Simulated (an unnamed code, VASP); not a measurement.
**One calculation of Sb, two programs**

```
Sb
1.0
     7.09432    0.00000    0.00000
    -3.54716    6.14386    0.00000
     0.00000    0.00000   21.25000
Sb
6
Direct
  0.66667 0.66667 0.57100
  0.33384 0.99408 0.57148
  0.00491 0.33730 0.57132
  0.33603 0.33071 0.64789
  0.99810 0.66533 0.64904
  0.67128 0.00202 0.64825
```

Alike in both runs: task single point; functional PBE; dispersion D3(BJ); k mesh 6 × 6 × 1; occupations gaussian, width 0.04 eV; no spin polarisation.

```csv
,VASP,unnamed code
version,VASP 6.6.1,unnamed code
potentials or method,"VASP PAW PBE potentials, release 64 (Sb)","scalar-relativistic, plane waves, PAW"
plane-wave cutoff (eV),400,420
valence electrons in the cell,30,90
```

|  | VASP | unnamed code | unnamed code less VASP |
| --- | --- | --- | --- |
| gap on the k mesh at the Fermi level (eV) | 1.24 | 1.24 | -0.006 |
| least direct gap on the mesh (eV) | 1.47 | 1.44 | -0.030 |
| rms of the force components (eV/Å) | 0.065 | 0.033 | -0.0315 |

Atom by atom the forces differ by 0.050 eV/Å (rms over components). VASP's potentials hold 30 valence electrons a cell and the unnamed code's 90, so a difference there can come from the potentials and not from the codes.

Spin-orbit coupling is off throughout.

Cost of the runs:

- unnamed code: 37 s of wall time on 2 threads of an AMD EPYC 7R13 (Zen 3), started by `dft run input.yaml --threads 2 --pin off --max-ram 22528MiB --backend cpu --events-out ev --progress --plain --runs-dir out`.

Each run was timed once on a shared host, so it is rough. A time includes anything else that the run computed. The unnamed code was a development build.
